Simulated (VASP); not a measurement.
# Pt (Fm-3m) in VASP: further runs, part 2 of 2

VASP 6.6.1. The steps go on from the part before.

## (4) Single point, PBE+D3(BJ)

This run uses another cell than the first one, of 15.16 Å³/atom.

INCAR

```
PREC     = Accurate       # precision mode
ENCUT    = 500            # plane-wave cutoff, eV
EDIFF    = 1E-6           # SCF threshold, eV
ISMEAR   = 1              # smearing method
SIGMA    = 0.1            # smearing width, eV
LREAL    = F              # projectors in reciprocal space
LASPH    = T              # aspherical terms in the spheres
NELM     = 120            # most SCF steps
ALGO     = Normal         # electronic algorithm
ISIF     = 2              # what is computed and relaxed
LWAVE    = F              # write WAVECAR
LCHARG   = T              # write CHGCAR
GGA      = PE             # functional
IVDW     = 12             # dispersion correction
LELF     = T              # ELF
LVHAR    = T            
NBANDS   = 11             # bands
GGA_COMPAT= F
```

KPOINTS

```
Automatic mesh
0
Gamma
  12 12 12
```

POSCAR

```
Pt
1.0
    0.0000000000      1.9645606168      1.9645606168
    1.9645606168      0.0000000000      1.9645606168
    1.9645606168      1.9645606168      0.0000000000
Pt
1
Direct
    0.0000000000      0.0000000000      0.0000000000
```

Potentials or basis: VASP PAW PBE potentials, release 64 (Pt).

The run is started by

```
cat potpaw_PBE.64/Pt/POTCAR > POTCAR
mpirun -np 1 vasp_std > vasp.out
```

OUTCAR:

```text
PREC = Accurate
   ENCUT = 500
   EDIFF = 1E-6
   ISMEAR = 1
   LREAL = F
   LASPH = T
   NELM = 120
   ISIF = 2
   GGA = PE
   IVDW = 12
 IVDW          = 12

 ion  position               nearest neighbor table
   1  0.000  0.000  0.000-

  LATTYP: Found a face centered cubic cell.
 ALAT       =     3.9291212336

  Lattice vectors:

 A1 = (   0.0000000000,   1.9645606168,   1.9645606168)
 A2 = (   1.9645606168,   0.0000000000,   1.9645606168)
 A3 = (   1.9645606168,   1.9645606168,   0.0000000000)

Analysis of symmetry for initial positions (statically):
=====================================================================
 Subroutine PRICEL returns:
 Original cell was already a primitive cell.

 Routine SETGRP: Setting up the symmetry group for a
 face centered cubic supercell.

 Subroutine GETGRP returns: Found 48 space group operations
 (whereof 48 operations were pure point group operations)
 out of a pool of 48 trial point group operations.

The static configuration has the point symmetry O_h .

Analysis of symmetry for dynamics (positions and initial velocities):
=====================================================================
 Subroutine PRICEL returns:
 Original cell was already a primitive cell.

 Routine SETGRP: Setting up the symmetry group for a
 face centered cubic supercell.

 Subroutine GETGRP returns: Found 48 space group operations
 (whereof 48 operations were pure point group operations)
 out of a pool of 48 trial point group operations.

The dynamic configuration has the point symmetry O_h .

 Subroutine INISYM returns: Found 48 space group operations
 (whereof 48 operations are pure point group operations),
 and found     1 'primitive' translations

----------------------------------------------------------------------------------------

                                     Primitive cell

  volume of cell :      15.1644

  direct lattice vectors                    reciprocal lattice vectors
     0.000000000  1.964560617  1.964560617    -0.254509836  0.254509836  0.254509836
[... 112 lines left out ...]
   IVDW    =    12    specifies the selected vdW correction
   LEPSILON=     F    determine dielectric tensor
   LRPA    =     F    only Hartree local field effects (RPA)
 non-spin polarized calculation
 Methfessel and Paxton  Order N= 1 SIGMA  =   0.10
  energy-cutoff  :      500.00
  volume of cell :       15.16
 maximum number of plane-waves:       397
   NGX = 11   NGY = 11   NGZ = 11

 number of electron      10.0000001 magnetization

 Free energy of the ion-electron system (eV)
  ---------------------------------------------------
  ext. energy  EPLUGINS =         0.00000000
  ---------------------------------------------------
  free energy    TOTEN  =        -6.08929102 eV

  energy without entropy =       -6.08709330  energy(sigma->0) =       -6.08855845

 E-fermi :  11.1822     XC(G=0): -13.4553

 val. band max:       11.1804655357   @ k =  -0.4167   0.3333   0.0833
 cond. band min:      11.1834241150   @ k =  -0.4167   0.4167   0.1667
 fundamental gap:      0.0029585793
 Fermi energy:        11.1821697909

 k-point     1 :       0.0000    0.0000    0.0000
  band No.  band energies     occupation
      1       1.0045      2.00000
      2       7.4143      2.00000
      3       7.4143      2.00000
      4       7.4143      2.00000
      5       9.5515      2.00000
      6       9.5515      2.00000
      7      25.8132      0.00000
      8      30.7488      0.00000
      9      30.7488      0.00000
     10      30.7488      0.00000
     11      36.0696      0.00000
[... 309 lines left out ...]
 k-point    24 :      -0.4167    0.1667    0.0000
  band No.  band energies     occupation
      1       4.7086      2.00000
      2       6.7791      2.00000
      3       8.0281      2.00000
      4       8.3157      2.00000
      5      10.8767      2.00014
      6      14.1862      0.00000
      7      17.1606      0.00000
      8      25.9502      0.00000
      9      28.0509      0.00000
     10      29.6633      0.00000
     11      37.9795      0.00000

 [... further k-points ...]

------------------------ aborting loop because EDIFF is reached ----------------------------------------

 Edisp (eV)   -0.77479

 E8    (eV) :    -0.3553

  FORCE on cell =-STRESS in cart. coord.  units (eV):
  Direction    XX          YY          ZZ          XY          YZ          ZX
  --------------------------------------------------------------------------------------
  -------------------------------------------------------------------------------------
  Total      -0.04698    -0.04698    -0.04698    -0.00000     0.00000     0.00000
  in kB      -4.96329    -4.96329    -4.96329    -0.00000     0.00000     0.00000
  external pressure =       -4.96 kB  Pullay stress =        0.00 kB

 VOLUME and BASIS-vectors are now :
 -----------------------------------------------------------------------------
  energy-cutoff  :      500.00
  volume of cell :       15.16
      direct lattice vectors                 reciprocal lattice vectors
     0.000000000  1.964560617  1.964560617    -0.254509836  0.254509836  0.254509836
     1.964560617  0.000000000  1.964560617     0.254509836 -0.254509836  0.254509836
     1.964560617  1.964560617  0.000000000     0.254509836  0.254509836 -0.254509836

 POSITION                                       TOTAL-FORCE (eV/Angst)
 -----------------------------------------------------------------------------------
      0.00000      0.00000      0.00000         0.000000     -0.000000     -0.000000
 -----------------------------------------------------------------------------------
    total drift:                                0.000000      0.000000      0.000000

  FREE ENERGIE OF THE ION-ELECTRON SYSTEM (eV)
  ---------------------------------------------------
  free  energy   TOTEN  =        -6.8640801949 eV

  energy  without entropy=       -6.8618824738  energy(sigma->0) =       -6.86334762
```

stdout:

```text
POSCAR found type information on POSCAR Pt
 POSCAR found :  1 types and       1 ions
 scaLAPACK will be used
 LDA part: xc-table for (Slater+PW92), standard interpolation
 POSCAR, INCAR and KPOINTS ok, starting setup
 FFT: planning ... GRIDC
 FFT: planning ... GRID_SOFT
 FFT: planning ... GRID
 WAVECAR not read
 entering main loop
```

It took 7.1 s on 1 thread of Intel Xeon 8481C, shared host; peak memory 0.14 GiB.

What came out:

```
Free energy                : -6.8641 eV
Pressure                   : -0.5 GPa
Band gap on the k mesh     : zero (bands 5 and 6 overlap by 2.21 eV)
Dispersion energy per atom : -0.775 eV
```

Levels at points of the mesh, in eV from the Fermi level:
| k point | band 3 | band 4 | band 5 | band 6 | band 7 | band 8 |
| --- | --- | --- | --- | --- | --- | --- |
| (0.00, 0.00, 0.00) | -3.77 | -3.77 | -1.63 | -1.63 | 14.63 | 19.57 |
| (0.50, 0.00, 0.00) | -3.83 | -0.47 | 0.03 | 0.03 | 5.79 | 14.20 |
| (0.50, 0.50, 0.00) | -0.01 | 0.48 | 0.48 | 1.77 | 8.81 | 11.36 |

Caveat: spin-orbit coupling is left out, which moves the levels of the heavy elements.

## (5) Single point, RPBE

This run uses another cell than the first one, of 15.92 Å³/atom.

INCAR

```
SYSTEM = Pt
PREC = Accurate
ENCUT = 500
EDIFF = 1E-6
ISMEAR = 1
SIGMA = 0.1
LREAL = .FALSE.
LASPH = .TRUE.
NELM = 120
ALGO = Normal
ISIF = 2
LWAVE = .FALSE.
LCHARG = .TRUE.
GGA = RP
LELF = .TRUE.
LVHAR = .TRUE.
NBANDS = 11
GGA_COMPAT = .FALSE.
```

KPOINTS

```
Automatic mesh
0
G
  12 12 12
  0 0 0
```

POSCAR

```
Pt
1.0
    0.0000000000      1.9965069380      1.9965069380
    1.9965069380      0.0000000000      1.9965069380
    1.9965069380      1.9965069380      0.0000000000
Pt
1
Direct
    0.0000000000      0.0000000000      0.0000000000
```

Potentials or basis: VASP PAW PBE potentials, release 64 (Pt).

The run is started by

```
cat potpaw_PBE.64/Pt/POTCAR > POTCAR
mpirun -np 1 vasp_std > vasp.out
```

OUTCAR:

```text
SYSTEM = Pt
   PREC = Accurate
   ENCUT = 500
   EDIFF = 1E-6
   ISMEAR = 1
   LREAL = .FALSE.
   LASPH = .TRUE.
   NELM = 120
   ISIF = 2
   GGA = RP

 ion  position               nearest neighbor table
   1  0.000  0.000  0.000-

  LATTYP: Found a face centered cubic cell.
 ALAT       =     3.9930138760

  Lattice vectors:

 A1 = (   0.0000000000,   1.9965069380,   1.9965069380)
 A2 = (   1.9965069380,   0.0000000000,   1.9965069380)
 A3 = (   1.9965069380,   1.9965069380,   0.0000000000)

Analysis of symmetry for initial positions (statically):
=====================================================================
 Subroutine PRICEL returns:
 Original cell was already a primitive cell.

 Routine SETGRP: Setting up the symmetry group for a
 face centered cubic supercell.

 Subroutine GETGRP returns: Found 48 space group operations
 (whereof 48 operations were pure point group operations)
 out of a pool of 48 trial point group operations.

The static configuration has the point symmetry O_h .

Analysis of symmetry for dynamics (positions and initial velocities):
=====================================================================
 Subroutine PRICEL returns:
 Original cell was already a primitive cell.

 Routine SETGRP: Setting up the symmetry group for a
 face centered cubic supercell.

 Subroutine GETGRP returns: Found 48 space group operations
 (whereof 48 operations were pure point group operations)
 out of a pool of 48 trial point group operations.

The dynamic configuration has the point symmetry O_h .

 Subroutine INISYM returns: Found 48 space group operations
 (whereof 48 operations are pure point group operations),
 and found     1 'primitive' translations

----------------------------------------------------------------------------------------

                                     Primitive cell

  volume of cell :      15.9163

[... 111 lines left out ...]
   GGA     = RP    functional components
   LHFCALC =     F    Hartree Fock is set to
   AEXX    =    0.0000 exact exchange contribution
   IVDW    =     0    specifies the selected vdW correction
   LEPSILON=     F    determine dielectric tensor
   LRPA    =     F    only Hartree local field effects (RPA)
 non-spin polarized calculation
 Methfessel and Paxton  Order N= 1 SIGMA  =   0.10
  energy-cutoff  :      500.00
  volume of cell :       15.92
 maximum number of plane-waves:       419
 NGX is ok and might be reduce to    24

 number of electron      10.0000001 magnetization

 Free energy of the ion-electron system (eV)
  ---------------------------------------------------
  ext. energy  EPLUGINS =         0.00000000
  ---------------------------------------------------
  free energy    TOTEN  =        -5.46119909 eV

  energy without entropy =       -5.45916610  energy(sigma->0) =       -5.46052143

 E-fermi :  10.3533     XC(G=0): -13.1062

 val. band max:       10.3531686550   @ k =  -0.4167   0.3333   0.0833
 cond. band min:      10.3534102752   @ k =  -0.2500   0.4167   0.1667
 fundamental gap:      0.0002416201
 Fermi energy:        10.3532918692

 k-point     1 :       0.0000    0.0000    0.0000
  band No.  band energies     occupation
      1       0.7526      2.00000
      2       6.8869      2.00000
      3       6.8869      2.00000
      4       6.8869      2.00000
      5       8.8487      2.00000
      6       8.8487      2.00000
      7      25.0935      0.00000
      8      29.7816      0.00000
      9      29.7816      0.00000
     10      29.7816      0.00000
     11      34.9173      0.00000
[... 309 lines left out ...]
 k-point    24 :      -0.4167    0.1667    0.0000
  band No.  band energies     occupation
      1       4.3530      2.00000
      2       6.3108      2.00000
      3       7.4590      2.00000
      4       7.7480      2.00000
      5      10.0744      2.00058
      6      13.2870      0.00000
      7      16.0562      0.00000
      8      24.8687      0.00000
      9      27.0140      0.00000
     10      28.4240      0.00000
     11      36.6267      0.00000

 [... further k-points ...]

------------------------ aborting loop because EDIFF is reached ----------------------------------------

  FORCE on cell =-STRESS in cart. coord.  units (eV):
  Direction    XX          YY          ZZ          XY          YZ          ZX
  --------------------------------------------------------------------------------------
  -------------------------------------------------------------------------------------
  Total       -0.0436409     -0.0436409     -0.0436409      0.0000000      0.0000000     -0.0000000
  in kB       -4.3930022     -4.3930022     -4.3930022      0.0000000      0.0000000     -0.0000000
  external PRESSURE =      -4.3930022 kB  Pullay stress =       0.0000000 kB

 VOLUME and BASIS-vectors are now :
 -----------------------------------------------------------------------------
  energy-cutoff  :      500.00
  volume of cell :       15.92
      direct lattice vectors                 reciprocal lattice vectors
     0.000000000  1.996506938  1.996506938    -0.250437397  0.250437397  0.250437397
     1.996506938  0.000000000  1.996506938     0.250437397 -0.250437397  0.250437397
     1.996506938  1.996506938  0.000000000     0.250437397  0.250437397 -0.250437397

 POSITION                                       TOTAL-FORCE (eV/Angst)
 -----------------------------------------------------------------------------------
      0.00000      0.00000      0.00000         0.000000      0.000000      0.000000
 -----------------------------------------------------------------------------------
    total drift:                               -0.000000      0.000000     -0.000000

  FREE ENERGIE OF THE ION-ELECTRON SYSTEM (eV)
  ---------------------------------------------------
  free  energy   TOTEN  =        -5.4611990948 eV

  energy  without entropy=       -5.4591660966  energy(sigma->0) =       -5.46052143
```

It took 12 s on 1 thread of Intel Xeon 8481C, shared host; peak memory 0.15 GiB.

What came out:

| Quantity | Value |
| --- | --- |
| Free energy | -5.4612 eV |
| Pressure | -0.4 GPa |
| Band gap on the k mesh | zero (bands 5 and 6 overlap by 2.03 eV) |

Levels at points of the mesh, in eV from the Fermi level:
| k point | band 2 | band 3 | band 4 | band 5 | band 6 | band 7 | band 8 | band 9 |
| --- | --- | --- | --- | --- | --- | --- | --- | --- |
| (0.00, 0.00, 0.00) | -3.47 | -3.47 | -3.47 | -1.50 | -1.50 | 14.74 | 19.43 | 19.43 |
| (0.50, 0.00, 0.00) | -3.52 | -3.52 | -0.24 | 0.02 | 0.02 | 5.46 | 14.30 | 18.61 |
| (0.50, 0.50, 0.00) | -6.07 | -0.02 | 0.43 | 0.43 | 1.90 | 8.34 | 11.24 | 11.24 |

Caveat: the PAW data sets were made with another functional, which shifts forces and pressure a little; spin-orbit coupling is left out, which moves the levels of the heavy elements.

## (6) Overview

| level | cell | cutoff (eV) | gap on the mesh (eV) | pressure (GPa) |
| --- | --- | --- | --- | --- |
| r2SCAN | a = 2.786 Å, angles 60.0°, 1 atom | 550 | none | 0.8 |
| revPBE+D3(BJ) | a = 2.763 Å, angles 60.0°, 1 atom | 500 | none | -0.5 |
| PBE+D3(BJ) | a = 2.778 Å, angles 60.0°, 1 atom | 500 | none | -0.5 |
| RPBE | a = 2.823 Å, angles 60.0°, 1 atom | 500 | none | -0.4 |

Alike in all rows: task single point; potentials or basis VASP PAW PBE potentials, release 64 (Pt); no spin polarisation; k mesh 12 × 12 × 12; smearing methfessel-paxton 0.1 eV.

Caveats: spin-orbit coupling is left out, which moves the levels of the heavy elements; the PAW data sets were made with another functional, which shifts forces and pressure a little (at least some runs); the dispersion term is far too large for a dense solid, which distorts pressure and volume (at least some runs).

Total energies depend on the potentials used, so only differences within one code and one set of settings carry meaning.
